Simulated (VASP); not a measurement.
# CdGa2O2 (P-1) in VASP: single point with PBE

Aim: the single point of CdGa2O2 with PBE.

Program: VASP 6.6.1. These are calculated values, not measurements. Logs are shortened: lines on timing, memory, paths and dates and some standing lists are left out, and cuts for length are marked.

## 1. The cell of the first run

The typed cell holds 5 atoms: a = 3.288 Å, b = 4.071 Å, c = 7.136 Å, α = 73.90°, β = 86.22°, γ = 90.00°.

## 2. Single point, PBE

INCAR

```
SYSTEM = CdGa2O2
ALGO = Normal
EDIFF = 1E-6
ENCUT = 520
GGA = PE
ISIF = 2
ISMEAR = 0
LASPH = .True.
LCHARG = .False.
LREAL = .False.
LWAVE = .False.
NBANDS = 33
NELM = 60
PREC = Accurate
SIGMA = 0.01
```

KPOINTS

```
k-points
0
Gamma
  12 10 6
  0 0 0
```

POSCAR

```
CdGa2O2
1.0
    3.2884588805     -0.0007217268      0.0083116178
    0.0007273851      4.0689056571      0.1342002107
    0.4528164163      1.7522168840      6.9021984855
Cd Ga O
1 2 2
Direct
    0.0000000000      0.0000000000      0.0000000000
    0.7667821024      0.8110709872      0.3735699505
    0.2332178976      0.1889290128      0.6264300495
    0.7524255274      0.2662456953      0.4668638541
    0.2475744726      0.7337543047      0.5331361459
```

Potentials or basis: VASP PAW PBE potentials, release 64 (Cd, Ga_d, O).

Run with:

```console
$ cat potpaw_PBE.64/Cd/POTCAR potpaw_PBE.64/Ga_d/POTCAR potpaw_PBE.64/O/POTCAR > POTCAR
$ mpirun -np 1 vasp_std > vasp.out
```

OUTCAR:

```text
SYSTEM = CdGa2O2
   EDIFF = 1E-6
   ENCUT = 520
   GGA = PE
   ISIF = 2
   ISMEAR = 0
   LASPH = .True.
   LREAL = .False.
   NELM = 60
   PREC = Accurate

 ion  position               nearest neighbor table
   1  0.000  0.000  0.000-   2 2.62   3 2.62
   2  0.767  0.811  0.374-   5 1.96   5 1.98   4 2.13   4 2.14   1 2.62
   3  0.233  0.189  0.626-   4 1.96   4 1.98   5 2.13   5 2.14   1 2.62
   4  0.752  0.266  0.467-   3 1.96   3 1.98   2 2.13   2 2.14
   5  0.248  0.734  0.533-   2 1.96   2 1.98   3 2.13   3 2.14

  LATTYP: Found a triclinic cell.
 ALAT       =     7.1355203488
 B/A-ratio  =     0.5705425827
 C/A-ratio  =     0.4608590969
 COS(alpha) =     0.0000426329
 COS(beta)  =     0.0658502399
 COS(gamma) =     0.2773265657

  Lattice vectors:

 A1 = (  -0.4528164163,  -1.7522168840,  -6.9021984855)
 A2 = (  -0.0007273851,  -4.0689056571,  -0.1342002107)
 A3 = (  -3.2884588805,   0.0007217268,  -0.0083116178)

Analysis of symmetry for initial positions (statically):
=====================================================================
 Subroutine PRICEL returns:
 Original cell was already a primitive cell.

 Routine SETGRP: Setting up the symmetry group for a
 triclinic supercell.

 Subroutine GETGRP returns: Found  2 space group operations
 (whereof  2 operations were pure point group operations)
 out of a pool of  2 trial point group operations.

The static configuration has the point symmetry S_2 .

Analysis of symmetry for dynamics (positions and initial velocities):
=====================================================================
 Subroutine PRICEL returns:
 Original cell was already a primitive cell.

 Routine SETGRP: Setting up the symmetry group for a
 triclinic supercell.

 Subroutine GETGRP returns: Found  2 space group operations
 (whereof  2 operations were pure point group operations)
 out of a pool of  2 trial point group operations.

The dynamic configuration has the point symmetry S_2 .

 Subroutine INISYM returns: Found  2 space group operations
 (whereof  2 operations are pure point group operations),
 and found     1 'primitive' translations

----------------------------------------------------------------------------------------

                                     Primitive cell

  volume of cell :      91.5658

  direct lattice vectors                    reciprocal lattice vectors
     3.288458880 -0.000721727  0.008311618     0.304144770  0.000608825 -0.020107874
     0.000727385  4.068905657  0.134200211     0.000213456  0.247841907 -0.062932040
     0.452816416  1.752216884  6.902198485    -0.000370401 -0.004819551  0.146129182

  length of vectors
     3.288469464  4.071118209  7.135520349     0.304809347  0.255707055  0.146209108

  position of ions in fractional coordinates (direct lattice)
     0.000000000  0.000000000  0.000000000
     0.766782102  0.811070987  0.373569950
     0.233217898  0.188929013  0.626430050
     0.752425527  0.266245695  0.466863854
     0.247574473  0.733754305  0.533136146

  ion indices of the primitive-cell ions
   primitive index   ion index
                 1           1
                 2           2
                 3           3
                 4           4
                 5           5

----------------------------------------------------------------------------------------

 KPOINTS: k-points

Automatic generation of k-mesh.
 Grid dimensions read from file:
 generate k-points for:   12   10    6

 Generating k-lattice:

  Cartesian coordinates                     Fractional coordinates (reciprocal lattice)
     0.025345397  0.000050735 -0.001675656     0.083333333  0.000000000  0.000000000
     0.000021346  0.024784191 -0.006293204     0.000000000  0.100000000 -0.000000000
    -0.000061733 -0.000803258  0.024354864    -0.000000000  0.000000000  0.166666667

  Length of vectors
     0.025400779  0.025570706  0.024368185

  Shift w.r.t. Gamma in fractional coordinates (k-lattice)
     0.000000000  0.000000000  0.000000000

 Subroutine IBZKPT returns following result:
 ===========================================

 Found    364 irreducible k-points:

 Following reciprocal coordinates:
            Coordinates               Weight
  0.000000  0.000000  0.000000      1.000000
  0.083333  0.000000 -0.000000      2.000000
  0.166667 -0.000000 -0.000000      2.000000
  0.250000 -0.000000  0.000000      2.000000
  0.333333 -0.000000  0.000000      2.000000
  0.416667 -0.000000 -0.000000      2.000000
[... 16 lines left out ...]
  0.250000  0.200000 -0.000000      2.000000
  0.333333  0.200000  0.000000      2.000000
 [... further k-points ...]
   k-points           NKPTS =    364   k-points in BZ     NKDIM =    364   number of bands    NBANDS=     33
   number of dos      NEDOS =    301   number of ions     NIONS =      5
   total plane-waves  NPLWV =  38880
   dimension x,y,z NGX =    24 NGY =   30 NGZ =   54
   dimension x,y,z NGXF=    48 NGYF=   60 NGZF=  108
   ions per type =               1   2   2
   NGX,Y,Z   is equivalent  to a cutoff of  12.13, 12.25, 12.58 a.u.
   NGXF,Y,Z  is equivalent  to a cutoff of  24.27, 24.50, 25.16 a.u.
 SYSTEM =  CdGa2O2
   PREC   = accura    normal or accurate (medium, high low for compatibility)
   ISTART =      0    job   : 0-new  1-cont  2-samecut
   ICHARG =      2    charge: 1-file 2-atom 10-const
   ISPIN  =      1    spin polarized calculation?
   LNONCOLLINEAR =      F non collinear calculations
   LSORBIT =      F    spin-orbit coupling
   LASPH  =      T    aspherical Exc in radial PAW
   ENCUT  =  520.0 eV  38.22 Ry    6.18 a.u.   6.11  7.57 13.27*2*pi/ulx,y,z
   NELM   =     60;   NELMIN=  2; NELMDL= -5     # of ELM steps
   EDIFF  = 0.1E-05   stopping-criterion for ELM
   LREAL  =      F    real-space projection
   EDIFFG = 0.1E-04   stopping-criterion for IOM
   NSW    =      0    number of steps for IOM
   IBRION =     -1    ionic relax: 0-MD 1-quasi-New 2-CG
   NFREE  =      0    steps in history (QN), initial steepest desc. (CG)
   ISIF   =      2    stress and relaxation
   ISYM   =      2    0-nonsym 1-usesym 2-fastsym
   POTIM  = 0.5000    time-step for ionic-motion
   TEBEG  =    0.0;   TEEND  =   0.0 temperature during run
   PSTRESS=    0.0 pullay stress
   NELECT =      50.0000    total number of electrons
   NUPDOWN=      -1.0000    fix difference up-down
   EMIN   =  10.00;   EMAX   =-10.00  energy-range for DOS
   EFERMI =   0.00;   METHOD = LEGACY
   ISMEAR =     0;   SIGMA  =   0.01  broadening in eV -4-tet -1-fermi 0-gaus
   EFERMI_NEDOS =   21; number of points for ismear=-14 and -15
   IALGO  =     38    algorithm
   IMIX   =      4    mixing-type and parameters
     AMIX     =   0.40;   BMIX     =  1.00
     AMIX_MAG =   1.60;   BMIX_MAG =  1.00
  volume/ion in A,a.u.               =      18.31       123.58
  Fermi-wavevector in a.u.,A,eV,Ry     =   1.338096  2.528634 24.361228  1.790500
  Thomas-Fermi vector in A             =   2.466593
   LORBIT       =      0    0 simple, 1 ext, 2 COOP (PROOUT), +10 PAW based schemes
   GGA     = PE    functional components
   LHFCALC =     F    Hartree Fock is set to
   AEXX    =    0.0000 exact exchange contribution
   IVDW    =     0    specifies the selected vdW correction
   LEPSILON=     F    determine dielectric tensor
   LRPA    =     F    only Hartree local field effects (RPA)
 non-spin polarized calculation
 Gauss-broadening in eV      SIGMA  =   0.01
  energy-cutoff  :      520.00
  volume of cell :       91.57
 maximum number of plane-waves:      2496
   NGX = 13   NGY = 15   NGZ = 27

 number of electron      50.0000002 magnetization

 Free energy of the ion-electron system (eV)
  ---------------------------------------------------
  ext. energy  EPLUGINS =         0.00000000
  ---------------------------------------------------
  free energy    TOTEN  =       -21.85473156 eV

  energy without entropy =      -21.85473156  energy(sigma->0) =      -21.85473156

 E-fermi :   2.6230     XC(G=0):  -9.5101

 val. band max:        2.5421660005   @ k =  -0.3333   0.1000   0.0000
 cond. band min:       2.7671511600   @ k =  -0.0000   0.5000   0.3333
 fundamental gap:      0.2249851595
 Fermi energy:         2.6230044501

 k-point     1 :       0.0000    0.0000    0.0000
  band No.  band energies     occupation
      1     -17.2914      2.00000
      2     -15.7003      2.00000
      3     -11.8450      2.00000
      4     -11.8060      2.00000
      5     -11.7815      2.00000
      6     -11.7703      2.00000
[... 25 lines left out ...]
     32      10.9184      0.00000
     33      11.0885      0.00000

 k-point     2 :       0.0833    0.0000   -0.0000
  band No.  band energies     occupation
      1     -17.2551      2.00000
      2     -15.7155      2.00000
      3     -11.8394      2.00000
      4     -11.8061      2.00000
      5     -11.7830      2.00000
      6     -11.7632      2.00000
[... 25 lines left out ...]
     32      10.7264      0.00000
     33      11.1414      0.00000

 k-point     3 :       0.1667   -0.0000   -0.0000
  band No.  band energies     occupation
      1     -17.1499      2.00000
      2     -15.7631      2.00000
      3     -11.8227      2.00000
      4     -11.8062      2.00000
      5     -11.7730      2.00000
      6     -11.7433      2.00000
[... 25 lines left out ...]
     32      10.6718      0.00000
     33      11.2270      0.00000

 k-point     4 :       0.2500   -0.0000    0.0000
  band No.  band energies     occupation
      1     -16.9867      2.00000
      2     -15.8472      2.00000
      3     -11.8063      2.00000
      4     -11.7969      2.00000
      5     -11.7443      2.00000
      6     -11.7315      2.00000
[... 673 lines left out ...]
     32      10.3489      0.00000
     33      11.0852      0.00000

 k-point    23 :       0.2500    0.2000   -0.0000
  band No.  band energies     occupation
      1     -16.8518      2.00000
      2     -15.9152      2.00000
      3     -11.8079      2.00000
      4     -11.7824      2.00000
      5     -11.7599      2.00000
      6     -11.7298      2.00000
[... 25 lines left out ...]
     32      10.6829      0.00000
     33      11.4124      0.00000

 k-point    24 :       0.3333    0.2000    0.0000
  band No.  band energies     occupation
      1     -16.6706      2.00000
      2     -16.0030      2.00000
      3     -11.8003      2.00000
      4     -11.7633      2.00000
      5     -11.7583      2.00000
      6     -11.7167      2.00000
[... 25 lines left out ...]
     32      10.7502      0.00000
     33      11.1461      0.00000

 [... further k-points ...]

------------------------ aborting loop because EDIFF is reached ----------------------------------------

  FORCE on cell =-STRESS in cart. coord.  units (eV):
  Direction    XX          YY          ZZ          XY          YZ          ZX
  --------------------------------------------------------------------------------------
  -------------------------------------------------------------------------------------
  Total        0.2474485      0.1673511      0.1970259      0.0013325      0.0005364     -0.0282483
  in kB        4.3297444      2.9282367      3.4474727      0.0233155      0.0093862     -0.4942767
  external PRESSURE =       3.5684846 kB  Pullay stress =       0.0000000 kB

 VOLUME and BASIS-vectors are now :
 -----------------------------------------------------------------------------
  energy-cutoff  :      520.00
  volume of cell :       91.57
      direct lattice vectors                 reciprocal lattice vectors
     3.288458880 -0.000721727  0.008311618     0.304144770  0.000608825 -0.020107874
     0.000727385  4.068905657  0.134200211     0.000213456  0.247841907 -0.062932040
     0.452816416  1.752216884  6.902198485    -0.000370401 -0.004819551  0.146129182

 POSITION                                       TOTAL-FORCE (eV/Angst)
 -----------------------------------------------------------------------------------
      0.00000      0.00000      0.00000        -0.000000     -0.000000      0.000000
      2.69128      3.95419      2.69367        -0.001327      0.002175     -0.066337
      1.05072      1.86621      4.35104         0.001327     -0.002175      0.066337
      2.68592      1.90083      3.26437         0.001747      0.000562     -0.035093
      1.05608      3.91957      3.78034        -0.001747     -0.000562      0.035093
 -----------------------------------------------------------------------------------
    total drift:                                0.000000      0.000000      0.000000

  FREE ENERGIE OF THE ION-ELECTRON SYSTEM (eV)
  ---------------------------------------------------
  free  energy   TOTEN  =       -21.8547315644 eV

  energy  without entropy=      -21.8547315644  energy(sigma->0) =      -21.85473156
```

It took 21 min on 1 thread of AMD EPYC (Zen 3), shared host; peak memory 0.93 GiB.

What came out:

```
Free energy            : -21.8547 eV
Pressure               : 0.4 GPa
Largest force          : 0.066 eV/Å
Band gap on the k mesh : 0.23 eV (least direct gap 1.13 eV)
```

Forces in eV/Å, atoms in the order of the input:
```
Cd   0.000  0.000  0.000
Ga  -0.001  0.002 -0.066
Ga   0.001 -0.002  0.066
O    0.002  0.001 -0.035
O   -0.002 -0.001  0.035
```

Levels at points of the mesh, in eV from the valence-band top:
| k point | band 23 | band 24 | band 25 | band 26 | band 27 | band 28 |
| --- | --- | --- | --- | --- | --- | --- |
| (0.00, 0.00, 0.00) | -2.53 | -2.39 | -0.28 | 0.85 | 3.72 | 3.92 |
| (0.50, 0.00, 0.00) | -4.38 | -2.01 | -1.00 | 0.89 | 2.72 | 5.33 |
| (0.00, 0.50, 0.00) | -3.66 | -3.27 | -1.13 | 0.30 | 3.20 | 4.52 |
| (0.50, 0.50, 0.00) | -2.14 | -1.22 | -0.62 | 1.27 | 2.59 | 3.12 |
| (0.00, 0.00, 0.50) | -2.77 | -2.52 | -2.37 | 2.58 | 4.10 | 4.43 |
| (0.50, 0.00, 0.50) | -4.40 | -1.59 | -0.70 | 0.57 | 2.55 | 5.07 |
| (0.00, 0.50, 0.50) | -3.66 | -3.24 | -1.11 | 0.28 | 3.12 | 4.61 |
| (0.50, 0.50, 0.50) | -2.14 | -1.22 | -0.63 | 1.29 | 2.59 | 3.15 |
